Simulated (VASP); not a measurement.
# W (Fm-3m) in VASP: notebook

W is run at these levels: LDA; tasks: single point, relaxation of cell and atoms.

Program: VASP 6.6.1. These are calculated values, not measurements. Logs are shortened: lines on timing, memory, paths and dates and some standing lists are left out, and cuts for length are marked.

## 1. The cell of the first run

The structure is cubic, space group Fm-3m (No. 225). Conventional cell: a = 3.973 Å, b = 3.973 Å, c = 3.973 Å, α = 90.00°, β = 90.00°, γ = 90.00°. Within 3.7 Å of W (site symmetry m-3m) lie 12 W at 2.81 Å.

This isn't the form of W at room conditions, which is bcc.

## 2. Single point, LDA

Input file INCAR:

```
SYSTEM = W
PREC = Accurate ; ENCUT = 500
EDIFF = 1E-6 ; ISMEAR = 0
SIGMA = 0.1 ; LREAL = .FALSE.
LASPH = .TRUE. ; NELM = 120
ALGO = Normal ; ISIF = 2
LWAVE = .FALSE. ; LCHARG = .TRUE.
LELF = .TRUE. ; LVHAR = .TRUE.
NBANDS = 13 ; GGA_COMPAT = .FALSE.
```

Input file KPOINTS:

```
regular mesh
0
G
  18 18 18
  0 0 0
```

Input file POSCAR:

```
W
1.0
    0.0000000000      1.9865030470      1.9865030470
    1.9865030470      0.0000000000      1.9865030470
    1.9865030470      1.9865030470      0.0000000000
W
1
Direct
    0.0000000000      0.0000000000      0.0000000000
```

Potentials or basis: VASP PAW LDA potentials, release 64 (W_sv).

On the command line:

```bash
$ cat potpaw_LDA.64/W_sv/POTCAR > POTCAR
$ mpirun -np 1 vasp_std > vasp.out
```

OUTCAR:

```text
SYSTEM = W
   PREC = Accurate
   ENCUT = 500
   EDIFF = 1E-6
   ISMEAR = 0
   LREAL = .FALSE.
   LASPH = .TRUE.
   NELM = 120
   ISIF = 2

 ion  position               nearest neighbor table
   1  0.000  0.000  0.000-

  LATTYP: Found a face centered cubic cell.
 ALAT       =     3.9730060940

  Lattice vectors:

 A1 = (   0.0000000000,   1.9865030470,   1.9865030470)
 A2 = (   1.9865030470,   0.0000000000,   1.9865030470)
 A3 = (   1.9865030470,   1.9865030470,   0.0000000000)

Analysis of symmetry for initial positions (statically):
=====================================================================
 Subroutine PRICEL returns:
 Original cell was already a primitive cell.

 Routine SETGRP: Setting up the symmetry group for a
 face centered cubic supercell.

 Subroutine GETGRP returns: Found 48 space group operations
 (whereof 48 operations were pure point group operations)
 out of a pool of 48 trial point group operations.

The static configuration has the point symmetry O_h .

Analysis of symmetry for dynamics (positions and initial velocities):
=====================================================================
 Subroutine PRICEL returns:
 Original cell was already a primitive cell.

 Routine SETGRP: Setting up the symmetry group for a
 face centered cubic supercell.

 Subroutine GETGRP returns: Found 48 space group operations
 (whereof 48 operations were pure point group operations)
 out of a pool of 48 trial point group operations.

The dynamic configuration has the point symmetry O_h .

 Subroutine INISYM returns: Found 48 space group operations
 (whereof 48 operations are pure point group operations),
 and found     1 'primitive' translations

----------------------------------------------------------------------------------------

                                     Primitive cell

  volume of cell :      15.6783

  direct lattice vectors                    reciprocal lattice vectors
     0.000000000  1.986503047  1.986503047    -0.251698582  0.251698582  0.251698582
     1.986503047  0.000000000  1.986503047     0.251698582 -0.251698582  0.251698582
     1.986503047  1.986503047  0.000000000     0.251698582  0.251698582 -0.251698582

  length of vectors
     2.809339551  2.809339551  2.809339551     0.435954732  0.435954732  0.435954732

  position of ions in fractional coordinates (direct lattice)
     0.000000000  0.000000000  0.000000000

  ion indices of the primitive-cell ions
   primitive index   ion index
                 1           1

----------------------------------------------------------------------------------------

 KPOINTS: regular mesh

Automatic generation of k-mesh.
 Grid dimensions read from file:
 generate k-points for:   18   18   18

 Generating k-lattice:

  Cartesian coordinates                     Fractional coordinates (reciprocal lattice)
    -0.013983255  0.013983255  0.013983255     0.055555556  0.000000000  0.000000000
     0.013983255 -0.013983255  0.013983255     0.000000000  0.055555556  0.000000000
     0.013983255  0.013983255 -0.013983255     0.000000000  0.000000000  0.055555556

  Length of vectors
     0.024219707  0.024219707  0.024219707

  Shift w.r.t. Gamma in fractional coordinates (k-lattice)
     0.000000000  0.000000000  0.000000000

 Subroutine IBZKPT returns following result:
 ===========================================

 Found    195 irreducible k-points:

 Following reciprocal coordinates:
            Coordinates               Weight
  0.000000  0.000000  0.000000      1.000000
  0.055556  0.000000  0.000000      8.000000
  0.111111  0.000000  0.000000      8.000000
  0.166667  0.000000  0.000000      8.000000
  0.222222  0.000000  0.000000      8.000000
  0.277778  0.000000  0.000000      8.000000
[... 16 lines left out ...]
 -0.277778  0.055556  0.000000     24.000000
 -0.222222  0.055556  0.000000     24.000000
 [... further k-points ...]
   k-points           NKPTS =    195   k-points in BZ     NKDIM =    195   number of bands    NBANDS=     13
   number of dos      NEDOS =    301   number of ions     NIONS =      1
   total plane-waves  NPLWV =   8000
   dimension x,y,z NGX =    20 NGY =   20 NGZ =   20
   dimension x,y,z NGXF=    40 NGYF=   40 NGZF=   40
   ions per type =               1
   NGX,Y,Z   is equivalent  to a cutoff of  11.84, 11.84, 11.84 a.u.
   NGXF,Y,Z  is equivalent  to a cutoff of  23.67, 23.67, 23.67 a.u.
 SYSTEM =  W
   PREC   = accura    normal or accurate (medium, high low for compatibility)
   ISTART =      0    job   : 0-new  1-cont  2-samecut
   ICHARG =      2    charge: 1-file 2-atom 10-const
   ISPIN  =      1    spin polarized calculation?
   LNONCOLLINEAR =      F non collinear calculations
   LSORBIT =      F    spin-orbit coupling
   LASPH  =      T    aspherical Exc in radial PAW
   ENCUT  =  500.0 eV  36.75 Ry    6.06 a.u.   5.12  5.12  5.12*2*pi/ulx,y,z
   NELM   =    120;   NELMIN=  2; NELMDL= -5     # of ELM steps
   EDIFF  = 0.1E-05   stopping-criterion for ELM
   LREAL  =      F    real-space projection
   EDIFFG = 0.1E-04   stopping-criterion for IOM
   NSW    =      0    number of steps for IOM
   IBRION =     -1    ionic relax: 0-MD 1-quasi-New 2-CG
   NFREE  =      0    steps in history (QN), initial steepest desc. (CG)
   ISIF   =      2    stress and relaxation
   ISYM   =      2    0-nonsym 1-usesym 2-fastsym
   POTIM  = 0.5000    time-step for ionic-motion
   TEBEG  =    0.0;   TEEND  =   0.0 temperature during run
   PSTRESS=    0.0 pullay stress
   NELECT =      14.0000    total number of electrons
   NUPDOWN=      -1.0000    fix difference up-down
   EMIN   =  10.00;   EMAX   =-10.00  energy-range for DOS
   EFERMI =   0.00;   METHOD = LEGACY
   ISMEAR =     0;   SIGMA  =   0.10  broadening in eV -4-tet -1-fermi 0-gaus
   EFERMI_NEDOS =   21; number of points for ismear=-14 and -15
   IALGO  =     38    algorithm
   IMIX   =      4    mixing-type and parameters
     AMIX     =   0.40;   BMIX     =  1.00
     AMIX_MAG =   1.60;   BMIX_MAG =  1.00
  volume/ion in A,a.u.               =      15.68       105.80
  Fermi-wavevector in a.u.,A,eV,Ry     =   1.576467  2.979091 33.813864  2.485249
  Thomas-Fermi vector in A             =   2.677296
   LORBIT       =      0    0 simple, 1 ext, 2 COOP (PROOUT), +10 PAW based schemes
   GGA     = CA    functional components
   LHFCALC =     F    Hartree Fock is set to
   AEXX    =    0.0000 exact exchange contribution
   IVDW    =     0    specifies the selected vdW correction
   LEPSILON=     F    determine dielectric tensor
   LRPA    =     F    only Hartree local field effects (RPA)
 non-spin polarized calculation
 Gauss-broadening in eV      SIGMA  =   0.10
  energy-cutoff  :      500.00
  volume of cell :       15.68
 maximum number of plane-waves:       411
   NGX = 11   NGY = 11   NGZ = 11

 number of electron      13.9999996 magnetization

 Free energy of the ion-electron system (eV)
  ---------------------------------------------------
  ext. energy  EPLUGINS =         0.00000000
  ---------------------------------------------------
  free energy    TOTEN  =       -13.61475304 eV

  energy without entropy =      -13.60927827  energy(sigma->0) =      -13.61201565

 E-fermi :  10.9771     XC(G=0): -13.8798

 val. band max:       10.9708626193   @ k =  -0.3333   0.1667   0.0556
 cond. band min:      10.9980153483   @ k =   0.2222   0.1111   0.0000
 fundamental gap:      0.0271527290
 Fermi energy:        10.9770650370

 k-point     1 :       0.0000    0.0000    0.0000
  band No.  band energies     occupation
      1     -62.1438      2.00000
      2     -25.9557      2.00000
      3     -25.9557      2.00000
      4     -25.9557      2.00000
      5       1.8649      2.00000
      6      10.3553      2.00000
      7      10.3553      2.00000
      8      10.3553      2.00000
      9      13.6546      0.00000
     10      13.6546      0.00000
     11      23.9262      0.00000
     12      29.3051      0.00000
     13      29.3051      0.00000

 k-point     2 :       0.0556    0.0000    0.0000
  band No.  band energies     occupation
      1     -62.1397      2.00000
      2     -26.0001      2.00000
      3     -25.9613      2.00000
      4     -25.9613      2.00000
      5       2.0095      2.00000
      6      10.2436      2.00000
      7      10.4235      2.00000
      8      10.4235      2.00000
      9      13.5897      0.00000
     10      13.5897      0.00000
     11      24.2173      0.00000
     12      28.6911      0.00000
     13      29.5766      0.00000

 k-point     3 :       0.1111    0.0000    0.0000
  band No.  band energies     occupation
      1     -62.1280      2.00000
      2     -26.1265      2.00000
      3     -25.9772      2.00000
      4     -25.9772      2.00000
      5       2.4262      2.00000
      6       9.9578      2.00000
      7      10.6009      2.00000
      8      10.6009      2.00000
      9      13.4435      0.00000
     10      13.4435      0.00000
     11      24.9953      0.00000
     12      27.5349      0.00000
     13      30.3632      0.00000
[... 305 lines left out ...]
 k-point    23 :      -0.2778    0.0556    0.0000
  band No.  band energies     occupation
      1     -62.0548      2.00000
      2     -26.8524      2.00000
      3     -26.1204      2.00000
      4     -26.0593      2.00000
      5       4.7944      2.00000
      6       9.4441      2.00000
      7      10.5727      2.00000
      8      10.7437      1.99903
      9      13.7455      0.00000
     10      14.9031      0.00000
     11      23.8074      0.00000
     12      28.2499      0.00000
     13      33.0819      0.00000

 k-point    24 :      -0.2222    0.0556    0.0000
  band No.  band energies     occupation
      1     -62.0778      2.00000
      2     -26.6270      2.00000
      3     -26.0880      2.00000
      4     -26.0271      2.00000
      5       4.1674      2.00000
      6       9.2607      2.00000
      7      10.7863      1.99301
      8      10.9367      1.43197
      9      13.1358      0.00000
     10      14.2419      0.00000
     11      24.6820      0.00000
     12      28.3664      0.00000
     13      32.6511      0.00000

 [... further k-points ...]

------------------------ aborting loop because EDIFF is reached ----------------------------------------

  FORCE on cell =-STRESS in cart. coord.  units (eV):
  Direction    XX          YY          ZZ          XY          YZ          ZX
  --------------------------------------------------------------------------------------
  -------------------------------------------------------------------------------------
  Total        0.1728725      0.1728725      0.1728725      0.0000000      0.0000000      0.0000000
  in kB       17.6660264     17.6660264     17.6660264      0.0000000      0.0000000      0.0000000
  external PRESSURE =      17.6660264 kB  Pullay stress =       0.0000000 kB

 VOLUME and BASIS-vectors are now :
 -----------------------------------------------------------------------------
  energy-cutoff  :      500.00
  volume of cell :       15.68
      direct lattice vectors                 reciprocal lattice vectors
     0.000000000  1.986503047  1.986503047    -0.251698582  0.251698582  0.251698582
     1.986503047  0.000000000  1.986503047     0.251698582 -0.251698582  0.251698582
     1.986503047  1.986503047  0.000000000     0.251698582  0.251698582 -0.251698582

 POSITION                                       TOTAL-FORCE (eV/Angst)
 -----------------------------------------------------------------------------------
      0.00000      0.00000      0.00000         0.000000     -0.000000      0.000000
 -----------------------------------------------------------------------------------
    total drift:                                0.000000      0.000000      0.000000

  FREE ENERGIE OF THE ION-ELECTRON SYSTEM (eV)
  ---------------------------------------------------
  free  energy   TOTEN  =       -13.6147530376 eV

  energy  without entropy=      -13.6092782692  energy(sigma->0) =      -13.61201565
```

Run time: 30 s. Hardware: 1 thread of Intel Xeon 8481C, shared host; peak memory 0.15 GiB.

Results:

```
Free energy            : -13.6148 eV
Pressure               : 1.8 GPa
Band gap on the k mesh : zero (bands 7 and 8 overlap by 4.11 eV)
```

Levels at points of the mesh, in eV from the Fermi level:
```csv
k point,band 5,band 6,band 7,band 8,band 9,band 10
"(0.00, 0.00, 0.00)",-9.11,-0.62,-0.62,-0.62,2.68,2.68
"(0.50, 0.00, 0.00)",-5.80,-0.88,-0.88,0.96,5.35,5.35
"(0.50, 0.50, 0.00)",-5.79,-4.79,3.49,5.30,6.16,6.16
```

Caveat: spin-orbit coupling is left out, which moves the levels of the heavy elements.

## 3. Relaxation of cell and atoms, LDA

This run uses another cell than the first one, of 15.90 Å³/atom.

Input file INCAR:

```
PREC = Accurate
ENCUT = 500
EDIFF = 1E-7
ISMEAR = 0
SIGMA = 0.1
LREAL = False
LASPH = True
NELM = 120
ALGO = Normal
ISIF = 3
LWAVE = False
LCHARG = False
IBRION = 2
NSW = 100
EDIFFG = -0.002
GGA_COMPAT = False
NELMIN = 4
```

Input file KPOINTS:

```
Automatic mesh
0
Gamma
  18 18 18
```

Input file POSCAR:

```
W
1.0
    0.0000000000      1.9958246225      1.9958246225
    1.9958246225      0.0000000000      1.9958246225
    1.9958246225      1.9958246225      0.0000000000
W
1
Direct
    0.0000000000      0.0000000000      0.0000000000
```

Potentials or basis: VASP PAW LDA potentials, release 64 (W_sv).

On the command line:

```bash
$ cat potpaw_LDA.64/W_sv/POTCAR > POTCAR
$ mpirun -np 1 vasp_std > vasp.out
```

Run time: 52 s. Hardware: 1 thread of Intel Xeon 8481C, shared host; peak memory 0.17 GiB.

Results (log left out):

```
Free energy                           : -13.6154 eV
Relaxed volume                        : 15.76 Å³/atom
Relaxed cell                          : a = 2.814 Å, b = 2.814 Å, c = 2.814 Å, α = 60.00°, β = 60.00°, γ = 60.00°
Space group after relaxing (to 0.1 Å) : Fm-3m (No. 225)
Energy gained by relaxing             : 1.1 meV/atom
Ionic steps                           : 4
Pressure after relaxing               : 0.0 GPa
Band gap on the k mesh                : zero (bands 7 and 8 overlap by 4.07 eV)
```

The path:
```tsv
step	energy change (eV)	largest force (eV/Å)	pressure (GPa)	volume (Å³)
1	0.0000	0.0000	-2.64	15.90
2	0.0129	0.0000	9.95	15.30
3	-0.0011	0.0000	-0.04	15.77
4	-0.0011	0.0000	0.01	15.76
```

Final structure:
```xyz
1
Lattice="0.0000 1.9902 1.9902 1.9902 0.0000 1.9902 1.9902 1.9902 0.0000" Properties=species:S:1:pos:R:3 pbc="T T T"
W     0.0000    0.0000    0.0000
```

Levels at points of the mesh, in eV from the Fermi level:
```csv
k point,band 4,band 5,band 6,band 7,band 8,band 9,band 10,band 11
"(0.00, 0.00, 0.00)",-36.95,-9.09,-0.62,-0.62,-0.62,2.66,2.66,12.94
"(0.50, 0.00, 0.00)",-37.13,-5.77,-0.87,-0.87,0.94,5.31,5.31,10.93
"(0.50, 0.50, 0.00)",-37.43,-5.75,-4.75,3.45,5.26,6.11,6.11,12.18
```

Caveat: spin-orbit coupling is left out, which moves the levels of the heavy elements.

The gap in the log of VASP goes by the Fermi energy; the results here count the filled bands.